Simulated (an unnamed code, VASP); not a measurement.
One calculation of Ti12Si, two programs

The input INCAR:

```
SYSTEM = Ti12Si
PREC     = Accurate       ! precision mode
ENCUT    = 520            ! plane-wave cutoff, eV
EDIFF    = 1E-7           ! SCF threshold, eV
ISMEAR   = 0              ! smearing method
SIGMA    = 0.1            ! smearing width, eV
LREAL    = .False.        ! projectors in reciprocal space
LASPH    = .True.         ! aspherical terms in the spheres
NELM     = 100            ! most SCF steps
ALGO     = Normal         ! electronic algorithm
ISIF     = 2              ! what is computed and relaxed
LWAVE    = .False.        ! write WAVECAR
LCHARG   = .False.        ! write CHGCAR
LDIPOL   = .True.       
IDIPOL   = 3            
DIPOL    = 0.5 0.5 0.307
GGA      = PE             ! functional
IVDW     = 12             ! dispersion correction
NBANDS   = 86             ! bands
```

KPOINTS

```
Automatic mesh
0
Gamma
  6 6 1
  0 0 0
```

POSCAR

```
Ti12Si
1.0
    5.7099611434      0.0000000000      0.0000000000
   -2.8549805717      4.9449714048      0.0000000000
    0.0000000000      0.0000000000     21.5932633302
Ti Si
12 1
Direct
    0.3333333333      0.1666666667      0.1852429593
    0.3333333333      0.6666666667      0.1852429593
    0.8333333333      0.1666666667      0.1852429593
    0.8333333333      0.6666666667      0.1852429593
    0.1666666667      0.3333333333      0.2894365806
    0.1666666667      0.8333333333      0.2894365806
    0.6666666667      0.3333333333      0.2894365806
    0.6666666667      0.8333333333      0.2894365806
    0.0000000000      0.0000000000      0.3933293083
    0.0000000000      0.5000000000      0.3933293083
    0.5000000000      0.0000000000      0.3933293083
    0.5000000000      0.5000000000      0.3933293083
    0.0000000000      0.0000000000      0.5229993798
```

Input for the unnamed code:

```yaml
crystal:
  lattice:
    - [5.7099611434, 0.0, 0.0]
    - [-2.8549805717, 4.9449714048, 0.0]
    - [0.0, 0.0, 21.5932633302]
  atoms:
    - { symbol: Ti, position: [0.3333333333, 0.1666666667, 0.1852429593] }
    - { symbol: Ti, position: [0.3333333333, 0.6666666667, 0.1852429593] }
    - { symbol: Ti, position: [0.8333333333, 0.1666666667, 0.1852429593] }
    - { symbol: Ti, position: [0.8333333333, 0.6666666667, 0.1852429593] }
    - { symbol: Ti, position: [0.1666666667, 0.3333333333, 0.2894365806] }
    - { symbol: Ti, position: [0.1666666667, 0.8333333333, 0.2894365806] }
    - { symbol: Ti, position: [0.6666666667, 0.3333333333, 0.2894365806] }
    - { symbol: Ti, position: [0.6666666667, 0.8333333333, 0.2894365806] }
    - { symbol: Ti, position: [0.0, 0.0, 0.3933293083] }
    - { symbol: Ti, position: [0.0, 0.5, 0.3933293083] }
    - { symbol: Ti, position: [0.5, 0.0, 0.3933293083] }
    - { symbol: Ti, position: [0.5, 0.5, 0.3933293083] }
    - { symbol: Si, position: [0.0, 0.0, 0.5229993798] }
basis:
  ecutwfc: 420
kpoints:
  mp_grid: { grid: [6, 6, 1] }
hamiltonian:
  xc: pbe
  pseudopotentials: { kind: paw, paw: { folder: soft_1 } }
  dispersion: d3bj
scf:
  occupations: { method: gaussian, width: 0.1 }
output:
  forces: true
  eigenvalues: true
efield:
  axis: 3
  dipole_correction: true
  ramp_width: 0.04
```

Alike in both runs: task single point; functional PBE; dispersion D3(BJ); k mesh 6 × 6 × 1; occupations gaussian, width 0.1 eV; no spin polarisation.

```csv
,VASP,unnamed code
version,VASP 6.6.1,unnamed code
potentials or method,"VASP PAW PBE potentials, release 64 (Ti_sv, Si)","scalar-relativistic, plane waves, PAW"
plane-wave cutoff (eV),520,420
valence electrons in the cell,148,148
```

VASP gave:

```
gap on the k mesh at the Fermi level (eV) : none
rms of the force components (eV/Å)        : 0.471
```

Question: Which values does the unnamed code return?

Answer: gap on the k mesh at the Fermi level (eV): none; rms of the force components (eV/Å): 0.473.

Atom by atom the forces differ by 0.007 eV/Å (rms over components). A gap of «none» marks a metal or a gap that the smearing closes. The unnamed code's warnings: vacuum below fermi.

Time and hardware:

- unnamed code: 9.4 s of wall time on 2 threads of an AMD EPYC 9R45 (Zen 5), started by `dft run input.yaml --threads 2 --pin off --max-ram 6144MiB --backend cpu --events-out ev --progress --plain --runs-dir out`.

Each time is that of a single run on a shared host, so it is rough. A time includes anything else that the run computed. The unnamed code was a development build.
